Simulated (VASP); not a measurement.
# TiTe2 (R-3m) in VASP: notebook

The runs below take TiTe2 through single point, with PBEsol.

All numbers are computed with VASP 6.6.1; they aren't measurements. Logs are shortened: lines on timing, memory, paths and dates and some standing lists are left out, and cuts for length are marked.

### 1 The cell of the first run

It takes space group R-3m (No. 166, trigonal). Conventional cell: a = 3.775 Å, b = 3.775 Å, c = 20.606 Å, α = 90.00°, β = 90.00°, γ = 120.00°. Within 3.6 Å of Ti (site symmetry -3m) lie 6 Te at 2.77 Å. Te (site symmetry 3m) has 3 Ti at 2.77 Å within 3.6 Å.

### 2 Single point, PBEsol

INCAR reads:

```
SYSTEM = TiTe2
PREC = Accurate
ENCUT = 500
EDIFF = 1E-6
ISMEAR = -1
SIGMA = 0.2
LREAL = .FALSE.
LASPH = .TRUE.
NELM = 120
ALGO = Normal
ISIF = 2
LWAVE = .FALSE.
LCHARG = .FALSE.
GGA = PS
NBANDS = 19
GGA_COMPAT = .FALSE.
```

KPOINTS reads:

```
Automatic mesh
0
G
  6 6 6
  0 0 0
```

POSCAR reads:

```
TiTe2
1.0
    1.8876707345      1.0898472067      6.8686281622
   -1.8876707345      1.0898472067      6.8686281622
    0.0000000000     -2.1796944134      6.8686281622
Ti Te
1 2
Direct
    0.0000000000      0.0000000000      0.0000000000
    0.2506047259      0.2506047259      0.2506047259
    0.7493952741      0.7493952741      0.7493952741
```

Potentials or basis: VASP PAW PBE potentials, release 64 (Ti_sv, Te).

Launch:

```
$ cat potpaw_PBE.64/Ti_sv/POTCAR potpaw_PBE.64/Te/POTCAR > POTCAR
$ mpirun -np 1 vasp_std > vasp.out
```

OUTCAR:

```text
SYSTEM = TiTe2
   PREC = Accurate
   ENCUT = 500
   EDIFF = 1E-6
   ISMEAR = -1
   LREAL = .FALSE.
   LASPH = .TRUE.
   NELM = 120
   ISIF = 2
   GGA = PS

 ion  position               nearest neighbor table
   1  0.000  0.000  0.000-   3 2.77   2 2.77   3 2.77   3 2.77   2 2.77   2 2.77
   2  0.251  0.251  0.251-   1 2.77   1 2.77   1 2.77
   3  0.749  0.749  0.749-   1 2.77   1 2.77   1 2.77

  LATTYP: Found a trigonal (rhomboedric) cell.
 ALAT       =     7.2061862706
 COS(alpha) =     0.8627629059

  Lattice vectors:

 A1 = (   1.8876707345,   1.0898472067,   6.8686281622)
 A2 = (  -1.8876707345,   1.0898472067,   6.8686281622)
 A3 = (   0.0000000000,  -2.1796944134,   6.8686281622)

Analysis of symmetry for initial positions (statically):
=====================================================================
 Subroutine PRICEL returns:
 Original cell was already a primitive cell.

 Routine SETGRP: Setting up the symmetry group for a
 trigonal (rhombohedral) supercell.

 Subroutine GETGRP returns: Found 12 space group operations
 (whereof 12 operations were pure point group operations)
 out of a pool of 12 trial point group operations.

The static configuration has the point symmetry D_3d.

Analysis of symmetry for dynamics (positions and initial velocities):
=====================================================================
 Subroutine PRICEL returns:
 Original cell was already a primitive cell.

 Routine SETGRP: Setting up the symmetry group for a
 trigonal (rhombohedral) supercell.

 Subroutine GETGRP returns: Found 12 space group operations
 (whereof 12 operations were pure point group operations)
 out of a pool of 12 trial point group operations.

The dynamic configuration has the point symmetry D_3d.

 Subroutine INISYM returns: Found 12 space group operations
 (whereof 12 operations are pure point group operations),
 and found     1 'primitive' translations

----------------------------------------------------------------------------------------

                                     Primitive cell

  volume of cell :      84.7838

  direct lattice vectors                    reciprocal lattice vectors
     1.887670734  1.089847207  6.868628162     0.264876703  0.152926636  0.048529827
[... 82 lines left out ...]
   ISPIN  =      1    spin polarized calculation?
   LNONCOLLINEAR =      F non collinear calculations
   LSORBIT =      F    spin-orbit coupling
   LASPH  =      T    aspherical Exc in radial PAW
   ENCUT  =  500.0 eV  36.75 Ry    6.06 a.u.  13.14 13.14 13.14*2*pi/ulx,y,z
   NELM   =    120;   NELMIN=  2; NELMDL= -5     # of ELM steps
   EDIFF  = 0.1E-05   stopping-criterion for ELM
   LREAL  =      F    real-space projection
   EDIFFG = 0.1E-04   stopping-criterion for IOM
   NSW    =      0    number of steps for IOM
   IBRION =     -1    ionic relax: 0-MD 1-quasi-New 2-CG
   NFREE  =      0    steps in history (QN), initial steepest desc. (CG)
   ISIF   =      2    stress and relaxation
   ISYM   =      2    0-nonsym 1-usesym 2-fastsym
   POTIM  = 0.5000    time-step for ionic-motion
   TEBEG  =    0.0;   TEEND  =   0.0 temperature during run
   PSTRESS=    0.0 pullay stress
   NELECT =      24.0000    total number of electrons
   NUPDOWN=      -1.0000    fix difference up-down
   EMIN   =  10.00;   EMAX   =-10.00  energy-range for DOS
   EFERMI =   0.00;   METHOD = LEGACY
   ISMEAR =    -1;   SIGMA  =   0.20  broadening in eV -4-tet -1-fermi 0-gaus
   EFERMI_NEDOS =   21; number of points for ismear=-14 and -15
   IALGO  =     38    algorithm
   IMIX   =      4    mixing-type and parameters
     AMIX     =   0.40;   BMIX     =  1.00
     AMIX_MAG =   1.60;   BMIX_MAG =  1.00
  volume/ion in A,a.u.               =      28.26       190.72
  Fermi-wavevector in a.u.,A,eV,Ry     =   1.074915  2.031295 15.720752  1.155443
  Thomas-Fermi vector in A             =   2.210757
   LORBIT       =      0    0 simple, 1 ext, 2 COOP (PROOUT), +10 PAW based schemes
   GGA     = PS    functional components
   LHFCALC =     F    Hartree Fock is set to
   AEXX    =    0.0000 exact exchange contribution
   IVDW    =     0    specifies the selected vdW correction
   LEPSILON=     F    determine dielectric tensor
   LRPA    =     F    only Hartree local field effects (RPA)
 non-spin polarized calculation
  energy-cutoff  :      500.00
  volume of cell :       84.78
 maximum number of plane-waves:      2174
 NGX is ok and might be reduce to    54

 number of electron      24.0000002 magnetization

 Free energy of the ion-electron system (eV)
  ---------------------------------------------------
  ext. energy  EPLUGINS =         0.00000000
  ---------------------------------------------------
  free energy    TOTEN  =       -17.53891380 eV

  energy without entropy =      -17.32097292  energy(sigma->0) =      -17.42994336

 E-fermi :   5.9421     XC(G=0):  -9.6850

 val. band max:        5.9168170442   @ k =   0.1667   0.0000   0.0000
 cond. band min:       5.9639354144   @ k =   0.5000   0.1667   0.1667
 fundamental gap:      0.0471183701
 Fermi energy:         5.9421141498

 k-point     1 :       0.0000    0.0000    0.0000
  band No.  band energies     occupation
      1     -51.1798      2.00000
      2     -27.5378      2.00000
      3     -27.5378      2.00000
      4     -27.5003      2.00000
      5      -6.2002      2.00000
      6      -4.9784      2.00000
[... 505 lines left out ...]
      6      -4.4234      2.00000
[... 11 lines left out ...]
     18      10.5420      0.00000
     19      11.4404      0.00000

 [... further k-points ...]

------------------------ aborting loop because EDIFF is reached ----------------------------------------

  FORCE on cell =-STRESS in cart. coord.  units (eV):
  Direction    XX          YY          ZZ          XY          YZ          ZX
  --------------------------------------------------------------------------------------
  -------------------------------------------------------------------------------------
  Total       -1.2345266     -1.2345266     -0.3917201      0.0000000     -0.0000000     -0.0000000
  in kB      -23.3290959    -23.3290959     -7.4024138      0.0000000     -0.0000000     -0.0000000
  external PRESSURE =     -18.0202019 kB  Pullay stress =       0.0000000 kB

 VOLUME and BASIS-vectors are now :
 -----------------------------------------------------------------------------
  energy-cutoff  :      500.00
  volume of cell :       84.78
      direct lattice vectors                 reciprocal lattice vectors
     1.887670734  1.089847207  6.868628162     0.264876703  0.152926636  0.048529827
    -1.887670734  1.089847207  6.868628162    -0.264876703  0.152926636  0.048529827
     0.000000000 -2.179694413  6.868628162     0.000000000 -0.305853271  0.048529827

 POSITION                                       TOTAL-FORCE (eV/Angst)
 -----------------------------------------------------------------------------------
      0.00000      0.00000      0.00000         0.000000      0.000000      0.000000
      0.00000      0.00000      5.16393        -0.000000     -0.000000     -0.010318
      0.00000      0.00000     15.44195        -0.000000      0.000000      0.010318
 -----------------------------------------------------------------------------------
    total drift:                               -0.000000     -0.000000      0.000000

  FREE ENERGIE OF THE ION-ELECTRON SYSTEM (eV)
  ---------------------------------------------------
  free  energy   TOTEN  =       -17.5389138021 eV

  energy  without entropy=      -17.3209729151  energy(sigma->0) =      -17.42994336
```

stdout:

```text
POSCAR found type information on POSCAR TiTe
 POSCAR found :  2 types and       3 ions
 scaLAPACK will be used
 -----------------------------------------------------------------------------
|                                                                             |
|                                                                             |
|     You enforced a specific xc type in the INCAR file but a different       |
|     I HOPE YOU KNOW WHAT YOU ARE DOING!                                     |
|                                                                             |
 -----------------------------------------------------------------------------

 LDA part: xc-table for (Slater+PW92), standard interpolation
 POSCAR, INCAR and KPOINTS ok, starting setup
 FFT: planning ... GRIDC
 FFT: planning ... GRID_SOFT
 FFT: planning ... GRID
 WAVECAR not read
 entering main loop
```

Run time: 3.3 min. Hardware: 1 thread of Intel Xeon 8481C, shared host; peak memory 0.4 GiB.

Results:

```
Free energy            : -17.5389 eV
Pressure               : -1.8 GPa
Largest force          : 0.010 eV/Å
Band gap on the k mesh : zero (bands 12 and 13 overlap by 0.65 eV)
```

Forces on the atoms (eV/Å):
```
Ti   0.000  0.000  0.000
Te   0.000  0.000 -0.010
Te   0.000  0.000  0.010
```

Caveat: the PAW data sets were made with another functional, which shifts forces and pressure a little; spin-orbit coupling is left out, which moves the levels of the heavy elements.

### 3 Single point, PBEsol

INCAR reads:

```
PREC = Accurate
ENCUT = 500
EDIFF = 1E-6
ISMEAR = -1
SIGMA = 0.02
LREAL = False
LASPH = True
NELM = 120
ALGO = Normal
ISIF = 2
LWAVE = False
LCHARG = False
GGA = PS
NBANDS = 19
GGA_COMPAT = False
```

KPOINTS reads:

```
Automatic mesh
0
Gamma
  5 5 5
```

POSCAR is that of step 2.

Potentials or basis: VASP PAW PBE potentials, release 64 (Ti_sv, Te).

Launch:

```
$ cat potpaw_PBE.64/Ti_sv/POTCAR potpaw_PBE.64/Te/POTCAR > POTCAR
$ mpirun -np 1 vasp_std > vasp.out
```

Wall time 2.2 min (1 thread of Intel Xeon 8481C, shared host); peak memory 0.38 GiB.

It converged, with:

```
Free energy            : -17.4217 eV
Pressure               : -1.8 GPa
Largest force          : 0.045 eV/Å
Band gap on the k mesh : zero (bands 12 and 13 overlap by 0.58 eV)
```

Forces in eV/Å, atoms in the order of the input:
```
Ti   0.000  0.000  0.000
Te   0.000  0.000  0.045
Te   0.000  0.000 -0.045
```

Stress tensor (GPa, compression positive):
```
-2.14  0.00  0.00
 0.00 -2.14  0.00
 0.00  0.00 -1.19
```

Levels at points of the mesh, in eV from the Fermi level:
```csv
k point,band 9,band 10,band 11,band 12,band 13,band 14,band 15,band 16
"(0.00, 0.00, 0.00)",-1.50,0.23,0.46,0.49,0.49,1.26,1.26,3.43
```

Caveat: the k points lie up to 0.39 Å⁻¹ apart, too coarse for converged energies and pressures of a metal; the PAW data sets were made with another functional, which shifts forces and pressure a little; spin-orbit coupling is left out, which moves the levels of the heavy elements.

The gap in the log of VASP goes by the Fermi energy; the results here count the filled bands.